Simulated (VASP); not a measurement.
# Ge (a cell with a defect) in VASP: single point with PBE

Aim: the single point of Ge (a cell with a defect) with PBE.

Everything below comes from runs of VASP 6.6.1. Logs are shortened: lines on timing, memory, paths and dates and some standing lists are left out, and cuts for length are marked.

### Step 1. The cell of the first run

The cell holds a defect, 17 atoms: a = 8.004 Å, b = 8.004 Å, c = 8.004 Å, α = 60.00°, β = 60.00°, γ = 60.00°.

### Step 2. Single point, PBE

Input file INCAR:

```
SYSTEM = Ge
ALGO     = Normal         ! electronic algorithm
EDIFF    = 1E-6           ! SCF threshold, eV
ENCUT    = 520            ! plane-wave cutoff, eV
GGA      = PE             ! functional
ISIF     = 2              ! what is computed and relaxed
ISMEAR   = -1             ! smearing method
LASPH    = .True.         ! aspherical terms in the spheres
LCHARG   = .False.        ! write CHGCAR
LREAL    = Auto         
LWAVE    = .False.        ! write WAVECAR
NBANDS   = 133            ! bands
NELM     = 60             ! most SCF steps
PREC     = Accurate       ! precision mode
SIGMA    = 0.05           ! smearing width, eV
```

Input file KPOINTS:

```
k-points
0
Gamma
  2 2 2
  0 0 0
```

Input file POSCAR:

```
Ge
1.0
    0.0000000000      5.6600000000      5.6600000000
    5.6600000000      0.0000000000      5.6600000000
    5.6600000000      5.6600000000      0.0000000000
Ge
17
Direct
   -0.0535682766     -0.0549141780      0.1654057363
    0.1299001023      0.1298335889      0.1501111457
    0.0138561119      0.0150987256      0.5289363079
    0.0848699769      0.0822359184      0.7538417558
    0.0320594011      0.4976266821     -0.0282971290
    0.1296504627      0.5934059983      0.1464824307
    0.0144470745      0.4435781559      0.5246621736
    0.1767285154      0.6135188135      0.5941737388
    0.4974838299      0.0333438845     -0.0294680844
    0.5956531441      0.1298583428      0.1440771137
    0.4448069354      0.0161396553      0.5218551704
    0.6137464129      0.1778541150      0.5931471167
    0.4974950217      0.4979940794     -0.0305262663
    0.6705488192      0.6716833204     -0.0156986948
    0.5397533876      0.5412542332      0.3768411660
    0.6143180800      0.6146467145      0.5922823991
    0.8101381009      0.8104888501      0.5689866198
```

Potentials or basis: VASP PAW PBE potentials, release 64 (Ge_d).

Launch:

```
cat potpaw_PBE.64/Ge_d/POTCAR > POTCAR
mpirun -np 1 vasp_std > vasp.out
```

OUTCAR:

```text
SYSTEM = Ge
   EDIFF = 1E-6
   ENCUT = 520
   GGA = PE
   ISIF = 2
   ISMEAR = -1
   LASPH = .True.
   LREAL = Auto
   NELM = 60
   PREC = Accurate

 ion  position               nearest neighbor table
   1  0.946  0.945  0.165-   2 2.48   6 2.48  10 2.48  17 2.64   4 2.69
   2  0.130  0.130  0.150-   9 2.43   5 2.43   3 2.48   1 2.48
   3  0.014  0.015  0.529-   4 2.48   2 2.48  17 2.66  12 2.66   8 2.67
   4  0.085  0.082  0.754-  11 2.48   7 2.48   3 2.48   1 2.69
   5  0.032  0.498  0.972-   6 2.43   2 2.43   8 2.47  14 2.48
   6  0.130  0.593  0.146-   5 2.43  13 2.43   7 2.48   1 2.48
   7  0.014  0.444  0.525-   6 2.48   4 2.48  16 2.65  17 2.66   8 2.66
   8  0.177  0.614  0.594-  15 2.46   5 2.47  17 2.60   7 2.66   3 2.67
   9  0.497  0.033  0.971-  10 2.43   2 2.43  12 2.47  14 2.48
  10  0.596  0.130  0.144-   9 2.43  13 2.43  11 2.48   1 2.48
  11  0.445  0.016  0.522-  10 2.48   4 2.48  17 2.66  16 2.66  12 2.66
  12  0.614  0.178  0.593-  15 2.46   9 2.47  17 2.61   3 2.66  11 2.66
  13  0.497  0.498  0.969-  10 2.43   6 2.43  16 2.47  14 2.47
  14  0.671  0.672  0.984-  13 2.47   9 2.48   5 2.48  15 2.57  17 2.71
  15  0.540  0.541  0.377-  16 2.46   8 2.46  12 2.46  14 2.57
  16  0.614  0.615  0.592-  15 2.46  13 2.47  17 2.61   7 2.65  11 2.66
  17  0.810  0.810  0.569-   8 2.60  12 2.61  16 2.61   1 2.64   3 2.66  11 2.66   7 2.66  14 2.71

  LATTYP: Found a face centered cubic cell.
 ALAT       =    11.3200000000

  Lattice vectors:

 A1 = (   0.0000000000,   5.6600000000,   5.6600000000)
 A2 = (   5.6600000000,   0.0000000000,   5.6600000000)
 A3 = (   5.6600000000,   5.6600000000,   0.0000000000)

Analysis of symmetry for initial positions (statically):
=====================================================================
 Subroutine PRICEL returns:
 Original cell was already a primitive cell.

 Routine SETGRP: Setting up the symmetry group for a
 face centered cubic supercell.

 Subroutine GETGRP returns: Found  1 space group operations
 (whereof  1 operations were pure point group operations)
 out of a pool of 48 trial point group operations.

The static configuration has the point symmetry C_1 .

Analysis of symmetry for dynamics (positions and initial velocities):
=====================================================================
 Subroutine PRICEL returns:
 Original cell was already a primitive cell.

 Routine SETGRP: Setting up the symmetry group for a
 face centered cubic supercell.

 Subroutine GETGRP returns: Found  1 space group operations
 (whereof  1 operations were pure point group operations)
 out of a pool of 48 trial point group operations.

The dynamic configuration has the point symmetry C_1 .

 Subroutine INISYM returns: Found  1 space group operations
 (whereof  1 operations are pure point group operations),
 and found     1 'primitive' translations

----------------------------------------------------------------------------------------

                                     Primitive cell

  volume of cell :     362.6430

  direct lattice vectors                    reciprocal lattice vectors
     0.000000000  5.660000000  5.660000000    -0.088339223  0.088339223  0.088339223
     5.660000000  0.000000000  5.660000000     0.088339223 -0.088339223  0.088339223
     5.660000000  5.660000000  0.000000000     0.088339223  0.088339223 -0.088339223

  length of vectors
     8.004448763  8.004448763  8.004448763     0.153008022  0.153008022  0.153008022

  position of ions in fractional coordinates (direct lattice)
     0.946431723  0.945085822  0.165405736
     0.129900102  0.129833589  0.150111146
     0.013856112  0.015098726  0.528936308
     0.084869977  0.082235918  0.753841756
     0.032059401  0.497626682  0.971702871
     0.129650463  0.593405998  0.146482431
[... 9 lines left out ...]
     0.614318080  0.614646714  0.592282399
     0.810138101  0.810488850  0.568986620

  ion indices of the primitive-cell ions
   primitive index   ion index
                 1           1
                 2           2
                 3           3
                 4           4
                 5           5
                 6           6
[... 9 lines left out ...]
                16          16
                17          17

----------------------------------------------------------------------------------------

 KPOINTS: k-points

Automatic generation of k-mesh.
 Grid dimensions read from file:
 generate k-points for:    2    2    2

 Generating k-lattice:

  Cartesian coordinates                     Fractional coordinates (reciprocal lattice)
    -0.044169611  0.044169611  0.044169611     0.500000000  0.000000000  0.000000000
     0.044169611 -0.044169611  0.044169611     0.000000000  0.500000000  0.000000000
     0.044169611  0.044169611 -0.044169611     0.000000000  0.000000000  0.500000000

  Length of vectors
     0.076504011  0.076504011  0.076504011

  Shift w.r.t. Gamma in fractional coordinates (k-lattice)
     0.000000000  0.000000000  0.000000000

 Subroutine IBZKPT returns following result:
 ===========================================

 Found      8 irreducible k-points:

 Following reciprocal coordinates:
            Coordinates               Weight
  0.000000  0.000000  0.000000      1.000000
  0.500000  0.000000  0.000000      1.000000
  0.000000  0.500000  0.000000      1.000000
  0.000000  0.000000  0.500000      1.000000
  0.500000  0.500000  0.500000      1.000000
  0.500000  0.500000  0.000000      1.000000
  0.000000  0.500000  0.500000      1.000000
  0.500000  0.000000  0.500000      1.000000
   k-points           NKPTS =      8   k-points in BZ     NKDIM =      8   number of bands    NBANDS=    133
   number of dos      NEDOS =    301   number of ions     NIONS =     17
   total plane-waves  NPLWV = 216000
   dimension x,y,z NGX =    60 NGY =   60 NGZ =   60
   dimension x,y,z NGXF=   120 NGYF=  120 NGZF=  120
   ions per type =              17
   NGX,Y,Z   is equivalent  to a cutoff of  12.46, 12.46, 12.46 a.u.
   NGXF,Y,Z  is equivalent  to a cutoff of  24.92, 24.92, 24.92 a.u.
 SYSTEM =  Ge
   PREC   = accura    normal or accurate (medium, high low for compatibility)
   ISTART =      0    job   : 0-new  1-cont  2-samecut
   ICHARG =      2    charge: 1-file 2-atom 10-const
   ISPIN  =      1    spin polarized calculation?
   LNONCOLLINEAR =      F non collinear calculations
   LSORBIT =      F    spin-orbit coupling
   LASPH  =      T    aspherical Exc in radial PAW
   ENCUT  =  520.0 eV  38.22 Ry    6.18 a.u.  14.88 14.88 14.88*2*pi/ulx,y,z
   NELM   =     60;   NELMIN=  2; NELMDL= -5     # of ELM steps
   EDIFF  = 0.1E-05   stopping-criterion for ELM
   LREAL  =      T    real-space projection
   EDIFFG = 0.1E-04   stopping-criterion for IOM
   NSW    =      0    number of steps for IOM
   IBRION =     -1    ionic relax: 0-MD 1-quasi-New 2-CG
   NFREE  =      0    steps in history (QN), initial steepest desc. (CG)
   ISIF   =      2    stress and relaxation
   ISYM   =      2    0-nonsym 1-usesym 2-fastsym
   POTIM  = 0.5000    time-step for ionic-motion
   TEBEG  =    0.0;   TEEND  =   0.0 temperature during run
   PSTRESS=    0.0 pullay stress
   NELECT =     238.0000    total number of electrons
   NUPDOWN=      -1.0000    fix difference up-down
   EMIN   =  10.00;   EMAX   =-10.00  energy-range for DOS
   EFERMI =   0.00;   METHOD = LEGACY
   ISMEAR =    -1;   SIGMA  =   0.05  broadening in eV -4-tet -1-fermi 0-gaus
   EFERMI_NEDOS =   21; number of points for ismear=-14 and -15
   IALGO  =     38    algorithm
   IMIX   =      4    mixing-type and parameters
     AMIX     =   0.40;   BMIX     =  1.00
     AMIX_MAG =   1.60;   BMIX_MAG =  1.00
  volume/ion in A,a.u.               =      21.33       143.96
  Fermi-wavevector in a.u.,A,eV,Ry     =   1.422681  2.688476 27.538462  2.024020
  Thomas-Fermi vector in A             =   2.543359
   LORBIT       =      0    0 simple, 1 ext, 2 COOP (PROOUT), +10 PAW based schemes
   GGA     = PE    functional components
   LHFCALC =     F    Hartree Fock is set to
   AEXX    =    0.0000 exact exchange contribution
   IVDW    =     0    specifies the selected vdW correction
   LEPSILON=     F    determine dielectric tensor
   LRPA    =     F    only Hartree local field effects (RPA)
 non-spin polarized calculation
  energy-cutoff  :      520.00
  volume of cell :      362.64
 maximum number of plane-waves:      9841
 NGX is ok and might be reduce to    60

 number of electron     237.9999996 magnetization

 Free energy of the ion-electron system (eV)
  ---------------------------------------------------
  ext. energy  EPLUGINS =         0.00000000
  ---------------------------------------------------
  free energy    TOTEN  =       -71.90747529 eV

  energy without entropy =      -71.88413558  energy(sigma->0) =      -71.89580544

 E-fermi :   5.2729     XC(G=0): -10.3170

 val. band max:        5.1807720494   @ k =   0.0000   0.0000   0.0000
 cond. band min:       5.3595462996   @ k =   0.0000   0.0000   0.0000
 fundamental gap:      0.1787742502
 Fermi energy:         5.2729102249

 k-point     1 :       0.0000    0.0000    0.0000
  band No.  band energies     occupation
      1     -19.3843      2.00000
      2     -19.3749      2.00000
      3     -19.3744      2.00000
      4     -19.3739      2.00000
      5     -19.3533      2.00000
      6     -19.3528      2.00000
[... 123 lines left out ...]
    130       7.1093      0.00000
    131       7.3001      0.00000

 k-point     2 :       0.5000    0.0000    0.0000
  band No.  band energies     occupation
      1     -19.3939      2.00000
      2     -19.3818      2.00000
      3     -19.3747      2.00000
      4     -19.3700      2.00000
      5     -19.3689      2.00000
      6     -19.3639      2.00000
[... 927 lines left out ...]
    130       8.8530      0.00000
    131       8.8836      0.00000
 [bands above 131 left out]

------------------------ aborting loop because EDIFF is reached ----------------------------------------

  FORCE on cell =-STRESS in cart. coord.  units (eV):
  Direction    XX          YY          ZZ          XY          YZ          ZX
  --------------------------------------------------------------------------------------
  -------------------------------------------------------------------------------------
  Total       13.4006184     13.3383107     13.5257435      1.2367449     -1.2442898     -1.3625978
  in kB       59.2046930     58.9294140     59.7575028      5.4640092     -5.4973429     -6.0200343
  external PRESSURE =      59.2972033 kB  Pullay stress =       0.0000000 kB

 VOLUME and BASIS-vectors are now :
 -----------------------------------------------------------------------------
  energy-cutoff  :      520.00
  volume of cell :      362.64
      direct lattice vectors                 reciprocal lattice vectors
     0.000000000  5.660000000  5.660000000    -0.088339223  0.088339223  0.088339223
     5.660000000  0.000000000  5.660000000     0.088339223 -0.088339223  0.088339223
     5.660000000  5.660000000  0.000000000     0.088339223  0.088339223 -0.088339223

 POSITION                                       TOTAL-FORCE (eV/Angst)
 -----------------------------------------------------------------------------------
      6.28538      6.29300     10.70599        -0.006339     -0.012733     -0.008221
      1.58449      1.58486      1.47009        -0.003350     -0.003933      0.000037
      3.07924      3.07221      0.16388        -0.035366     -0.008800      0.009051
      4.73220      4.74711      0.94582         0.017822      0.011684     -0.017471
      8.31641      5.68129      2.99802         0.015210     -0.012066     -0.028521
      4.18777      1.56291      4.09250         0.008584     -0.004011      0.009994
[... 9 lines left out ...]
      6.83122      6.82936      6.95594         0.004758     -0.011479     -0.006055
      7.80783      7.80585      9.17275        -0.034204     -0.031371      0.022909
 -----------------------------------------------------------------------------------
    total drift:                               -0.002090     -0.001887      0.002339

  FREE ENERGIE OF THE ION-ELECTRON SYSTEM (eV)
  ---------------------------------------------------
  free  energy   TOTEN  =       -71.9074752936 eV

  energy  without entropy=      -71.8841355837  energy(sigma->0) =      -71.89580544
```

Run time: 16 min. Hardware: 1 thread of Intel Xeon (Emerald Rapids), shared host; peak memory 0.6 GiB.

What came out:

```yaml
Free_energy: -71.9075 eV
Pressure: 5.9 GPa
Largest_force: 0.056 eV/Å
Band_gap_on_the_k_mesh: 0.18 eV
```

Forces on the atoms (eV/Å):
```
Ge  -0.006 -0.013 -0.008
Ge  -0.003 -0.004  0.000
Ge  -0.035 -0.009  0.009
Ge   0.018  0.012 -0.017
Ge   0.015 -0.012 -0.029
Ge   0.009 -0.004  0.010
Ge   0.006  0.020  0.013
Ge   0.000  0.020  0.005
Ge  -0.003  0.013 -0.033
Ge  -0.007  0.012  0.014
Ge   0.024  0.023 -0.013
Ge   0.021 -0.013 -0.004
Ge   0.027  0.021 -0.010
Ge  -0.001  0.015  0.022
Ge  -0.033 -0.038  0.024
Ge   0.005 -0.011 -0.006
Ge  -0.034 -0.031  0.023
```

Caveat: the k points lie up to 0.48 Å⁻¹ apart.
